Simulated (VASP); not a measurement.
# Ti (P6_3/mmc) in VASP: relaxation of cell and atoms with PBEsol

Aim: the relaxation of cell and atoms of Ti with PBEsol.

Program: VASP 6.6.1. These are calculated values, not measurements. Logs are shortened: lines on timing, memory, paths and dates and some standing lists are left out, and cuts for length are marked.

### Step 1. The cell of the first run

Symmetry: P6_3/mmc, No. 194, hexagonal system. Conventional cell: a = 2.950 Å, b = 2.950 Å, c = 4.680 Å, α = 90.00°, β = 90.00°, γ = 120.00°. Within 3.8 Å of Ti (site symmetry -6m2) lie 12 Ti at 2.89 to 2.95 Å.

### Step 2. Relaxation of cell and atoms, PBEsol

The input, INCAR:

```
PREC     = Accurate       # precision mode
ENCUT    = 500            # plane-wave cutoff, eV
EDIFF    = 1E-7           # SCF threshold, eV
ISMEAR   = 1              # smearing method
SIGMA    = 0.05           # smearing width, eV
LREAL    = False          # projectors in reciprocal space
LASPH    = True           # aspherical terms in the spheres
NELM     = 120            # most SCF steps
ALGO     = Normal         # electronic algorithm
ISIF     = 3              # what is computed and relaxed
LWAVE    = False          # write WAVECAR
LCHARG   = False          # write CHGCAR
GGA      = PS             # functional
IBRION   = 2              # ionic algorithm
NSW      = 80             # ionic steps
EDIFFG   = -0.03          # ionic threshold
GGA_COMPAT= False        
NELMIN   = 4
```

The input, KPOINTS:

```
regular mesh
0
Gamma
  8 8 5
```

The input, POSCAR:

```
Ti
1.0
    2.9500000000      0.0000000000      0.0000000000
   -1.4750000000      2.5547750000      0.0000000000
    0.0000000000      0.0000000000      4.6800000000
Ti
2
Direct
    0.3333333333      0.6666666667      0.2500000000
    0.6666666667      0.3333333333      0.7500000000
```

Potentials or basis: VASP PAW PBE potentials, release 64 (Ti_sv).

Command:

```sh
$ cat potpaw_PBE.64/Ti_sv/POTCAR > POTCAR
$ mpirun -np 1 vasp_std > vasp.out
```

OUTCAR:

```text
PREC = Accurate
   ENCUT = 500
   EDIFF = 1E-7
   ISMEAR = 1
   LREAL = False
   LASPH = True
   NELM = 120
   ISIF = 3
   GGA = PS
   IBRION = 2
   NSW = 80
   EDIFFG = -0.03
   NELMIN = 4

 ion  position               nearest neighbor table
   1  0.333  0.667  0.250-   2 2.89   2 2.89   2 2.89   2 2.89   2 2.89   2 2.89
   2  0.667  0.333  0.750-   1 2.89   1 2.89   1 2.89   1 2.89   1 2.89   1 2.89

  LATTYP: Found a hexagonal cell.
 ALAT       =     2.9500000000
 C/A-ratio  =     1.5864406780

  Lattice vectors:

 A1 = (   2.9500000000,   0.0000000000,   0.0000000000)
 A2 = (  -1.4750000000,   2.5547750000,   0.0000000000)
 A3 = (   0.0000000000,   0.0000000000,   4.6800000000)

Analysis of symmetry for initial positions (statically):
=====================================================================
 Subroutine PRICEL returns:
 Original cell was already a primitive cell.

 Routine SETGRP: Setting up the symmetry group for a
 hexagonal supercell.

 Subroutine GETGRP returns: Found 24 space group operations
 (whereof 12 operations were pure point group operations)
 out of a pool of 24 trial point group operations.

The static configuration has the point symmetry D_3d.
 The point group associated with its full space group is D_6h.

Analysis of symmetry for dynamics (positions and initial velocities):
=====================================================================
 Subroutine PRICEL returns:
 Original cell was already a primitive cell.

 Routine SETGRP: Setting up the symmetry group for a
 hexagonal supercell.

 Subroutine GETGRP returns: Found 24 space group operations
 (whereof 12 operations were pure point group operations)
 out of a pool of 24 trial point group operations.

The dynamic configuration has the point symmetry D_3d.
 The point group associated with its full space group is D_6h.

 Subroutine INISYM returns: Found 24 space group operations
 (whereof 12 operations are pure point group operations),
 and found     1 'primitive' translations

----------------------------------------------------------------------------------------

                                     Primitive cell

  volume of cell :      35.2712

  direct lattice vectors                    reciprocal lattice vectors
     2.950000000  0.000000000  0.000000000     0.338983051  0.195711951  0.000000000
    -1.475000000  2.554775000  0.000000000     0.000000000  0.391423902  0.000000000
     0.000000000  0.000000000  4.680000000     0.000000000  0.000000000  0.213675214

  length of vectors
     2.950000000  2.950000051  4.680000000     0.391423909  0.391423902  0.213675214

  position of ions in fractional coordinates (direct lattice)
     0.333333333  0.666666667  0.250000000
     0.666666667  0.333333333  0.750000000

  ion indices of the primitive-cell ions
   primitive index   ion index
                 1           1
                 2           2

----------------------------------------------------------------------------------------

 KPOINTS: regular mesh

Automatic generation of k-mesh.
 Grid dimensions read from file:
 generate k-points for:    8    8    5

 Generating k-lattice:

  Cartesian coordinates                     Fractional coordinates (reciprocal lattice)
     0.042372881  0.024463994  0.000000000     0.125000000 -0.000000000  0.000000000
     0.000000000  0.048927988  0.000000000     0.000000000  0.125000000  0.000000000
     0.000000000  0.000000000  0.042735043     0.000000000  0.000000000  0.200000000

  Length of vectors
     0.048927989  0.048927988  0.042735043

  Shift w.r.t. Gamma in fractional coordinates (k-lattice)
     0.000000000  0.000000000  0.000000000

 Subroutine IBZKPT returns following result:
 ===========================================

 Found     30 irreducible k-points:

 Following reciprocal coordinates:
            Coordinates               Weight
  0.000000  0.000000  0.000000      1.000000
  0.125000  0.000000  0.000000      6.000000
  0.250000  0.000000  0.000000      6.000000
  0.375000  0.000000  0.000000      6.000000
  0.500000  0.000000  0.000000      3.000000
  0.125000  0.125000  0.000000      6.000000
[... 16 lines left out ...]
  0.250000  0.000000  0.400000     12.000000
  0.375000  0.000000  0.400000     12.000000
 [... further k-points ...]
   k-points           NKPTS =     30   k-points in BZ     NKDIM =     30   number of bands    NBANDS=     16
   number of dos      NEDOS =    301   number of ions     NIONS =      2
   total plane-waves  NPLWV =  20736
   dimension x,y,z NGX =    24 NGY =   24 NGZ =   36
   dimension x,y,z NGXF=    48 NGYF=   48 NGZF=   72
   ions per type =               2
   NGX,Y,Z   is equivalent  to a cutoff of  13.53, 13.53, 12.79 a.u.
   NGXF,Y,Z  is equivalent  to a cutoff of  27.05, 27.05, 25.58 a.u.
 SYSTEM =  unknown system
   PREC   = accura    normal or accurate (medium, high low for compatibility)
   ISTART =      0    job   : 0-new  1-cont  2-samecut
   ICHARG =      2    charge: 1-file 2-atom 10-const
   ISPIN  =      1    spin polarized calculation?
   LNONCOLLINEAR =      F non collinear calculations
   LSORBIT =      F    spin-orbit coupling
   LASPH  =      T    aspherical Exc in radial PAW
   ENCUT  =  500.0 eV  36.75 Ry    6.06 a.u.   5.38  5.38  8.53*2*pi/ulx,y,z
   NELM   =    120;   NELMIN=  4; NELMDL= -5     # of ELM steps
   EDIFF  = 0.1E-06   stopping-criterion for ELM
   LREAL  =      F    real-space projection
   EDIFFG = -.3E-01   stopping-criterion for IOM
   NSW    =     80    number of steps for IOM
   IBRION =      2    ionic relax: 0-MD 1-quasi-New 2-CG
   NFREE  =      1    steps in history (QN), initial steepest desc. (CG)
   ISIF   =      3    stress and relaxation
   ISYM   =      2    0-nonsym 1-usesym 2-fastsym
   POTIM  = 0.5000    time-step for ionic-motion
   TEBEG  =    0.0;   TEEND  =   0.0 temperature during run
   PSTRESS=    0.0 pullay stress
   NELECT =      24.0000    total number of electrons
   NUPDOWN=      -1.0000    fix difference up-down
   EMIN   =  10.00;   EMAX   =-10.00  energy-range for DOS
   EFERMI =   0.00;   METHOD = LEGACY
   ISMEAR =     1;   SIGMA  =   0.05  broadening in eV -4-tet -1-fermi 0-gaus
   EFERMI_NEDOS =   21; number of points for ismear=-14 and -15
   IALGO  =     38    algorithm
   IMIX   =      4    mixing-type and parameters
     AMIX     =   0.40;   BMIX     =  1.00
     AMIX_MAG =   1.60;   BMIX_MAG =  1.00
  volume/ion in A,a.u.               =      17.64       119.01
  Fermi-wavevector in a.u.,A,eV,Ry     =   1.439920  2.721054 28.209911  2.073370
  Thomas-Fermi vector in A             =   2.558722
   LORBIT       =      0    0 simple, 1 ext, 2 COOP (PROOUT), +10 PAW based schemes
   GGA     = PS    functional components
   LHFCALC =     F    Hartree Fock is set to
   AEXX    =    0.0000 exact exchange contribution
   IVDW    =     0    specifies the selected vdW correction
   LEPSILON=     F    determine dielectric tensor
   LRPA    =     F    only Hartree local field effects (RPA)
 conjugate gradient relaxation of ions
 non-spin polarized calculation
 Methfessel and Paxton  Order N= 1 SIGMA  =   0.05
  energy-cutoff  :      500.00
  volume of cell :       35.27
 maximum number of plane-waves:       929
 NGX is ok and might be reduce to    24

--------------------------------------- Ionic step        1  -------------------------------------------

 number of electron      24.0000002 magnetization

 Free energy of the ion-electron system (eV)
  ---------------------------------------------------
  ext. energy  EPLUGINS =         0.00000000
  ---------------------------------------------------
  free energy    TOTEN  =       -16.64479522 eV

  energy without entropy =      -16.64469746  energy(sigma->0) =      -16.64476264

------------------------ aborting loop because EDIFF is reached ----------------------------------------

  FORCE on cell =-STRESS in cart. coord.  units (eV):
  Direction    XX          YY          ZZ          XY          YZ          ZX
  --------------------------------------------------------------------------------------
  -------------------------------------------------------------------------------------
  Total       -1.2640633     -1.2640634     -1.3600195     -0.0000000      0.0000000      0.0000000
  in kB      -57.4194322    -57.4194348    -61.7781910     -0.0000000      0.0000000      0.0000000
  external PRESSURE =     -58.8723526 kB  Pullay stress =       0.0000000 kB
[... 93 lines left out ...]
  energy  without entropy=      -16.6805119775  energy(sigma->0) =      -16.68065194

--------------------------------------- Ionic step        4  -------------------------------------------

 number of electron      23.9999999 magnetization

 Free energy of the ion-electron system (eV)
  ---------------------------------------------------
  ext. energy  EPLUGINS =         0.00000000
  ---------------------------------------------------
  free energy    TOTEN  =       -16.68071474 eV

  energy without entropy =      -16.68049953  energy(sigma->0) =      -16.68064301

 E-fermi :   8.7018     XC(G=0): -11.8286

 val. band max:        8.6230351108   @ k =   0.0000   0.0000   0.4000
 cond. band min:       8.7050320180   @ k =   0.2500   0.2500   0.4000
 fundamental gap:      0.0819969072
 Fermi energy:         8.7018250548

 k-point     1 :       0.0000    0.0000    0.0000
  band No.  band energies     occupation
      1     -47.9340      2.00000
      2     -47.7702      2.00000
      3     -24.6806      2.00000
      4     -23.9338      2.00000
      5     -23.9338      2.00000
      6     -23.8642      2.00000
[... 8 lines left out ...]
     15       9.9603      0.00000
     16       9.9603      0.00000
[... 420 lines left out ...]
  band No.  band energies     occupation
      1     -47.7914      2.00000
      2     -47.7667      2.00000
      3     -24.5189      2.00000
      4     -24.4543      2.00000
      5     -24.0990      2.00000
      6     -24.0113      2.00000
[... 8 lines left out ...]
     15      10.0126      0.00000
     16      10.8170      0.00000

 [... further k-points ...]

------------------------ aborting loop because EDIFF is reached ----------------------------------------

  FORCE on cell =-STRESS in cart. coord.  units (eV):
  Direction    XX          YY          ZZ          XY          YZ          ZX
  --------------------------------------------------------------------------------------
  -------------------------------------------------------------------------------------
  Total        0.0531651      0.0531651     -0.0434459     -0.0000000     -0.0000000      0.0000000
  in kB        2.5522357      2.5522358     -2.0856588     -0.0000000     -0.0000000      0.0000000
  external PRESSURE =       1.0062709 kB  Pullay stress =       0.0000000 kB
[... 17 lines left out ...]
  FREE ENERGIE OF THE ION-ELECTRON SYSTEM (eV)
  ---------------------------------------------------
  free  energy   TOTEN  =       -16.6807147417 eV

  energy  without entropy=      -16.6804995330  energy(sigma->0) =      -16.68064301

 reached required accuracy - stopping structural energy minimisation
```

Wall time 80 s (1 thread of Intel Xeon 8481C, shared host); peak memory 0.16 GiB.

Results:

```yaml
Free_energy: -16.6807 eV
Relaxed_volume: 16.69 Å³/atom
Relaxed_cell: a = 2.897 Å, b = 2.897 Å, c = 4.590 Å, α = 90.00°, β = 90.00°, γ = 120.00°
Space_group_after_relaxing_to_0.1_Å: P6_3/mmc (No. 194)
Energy_gained_by_relaxing: 18.0 meV/atom
Ionic_steps: 4
Pressure_after_relaxing: 0.1 GPa
Band_gap_on_the_k_mesh: zero (bands 12 and 13 overlap by 1.00 eV)
```

The path:
```csv
step,energy change (eV),largest force (eV/Å),pressure (GPa),volume (Å³)
1,0.0000,0.0000,-5.89,35.27
2,-0.0145,0.0000,5.27,32.07
3,-0.0359,0.0000,-0.03,33.41
4,-0.0359,0.0000,0.10,33.37
```

Final structure:
```
CELL_PARAMETERS angstrom
2.89748 0.00000 0.00000
-1.44874 2.50929 0.00000
0.00000 0.00000 4.59035
ATOMIC_POSITIONS crystal
Ti 0.33333 0.66667 0.25000
Ti 0.66667 0.33333 0.75000
```

Levels at points of the mesh, in eV from the Fermi level:
```
           k point  band 8  band 9  band 10  band 11  band 12  band 13  band 14  band 15  band 16
(0.00, 0.00, 0.00)  -32.52   -6.37    -2.86     0.73     0.73     0.82     0.85     1.26     1.26
(0.50, 0.00, 0.00)  -32.60   -2.47    -2.35    -2.03    -0.64     0.40     0.59     1.17     3.46
```

Caveat: the PAW data sets were made with another functional, which shifts forces and pressure a little.

The gap in the log of VASP goes by the Fermi energy; the results here count the filled bands.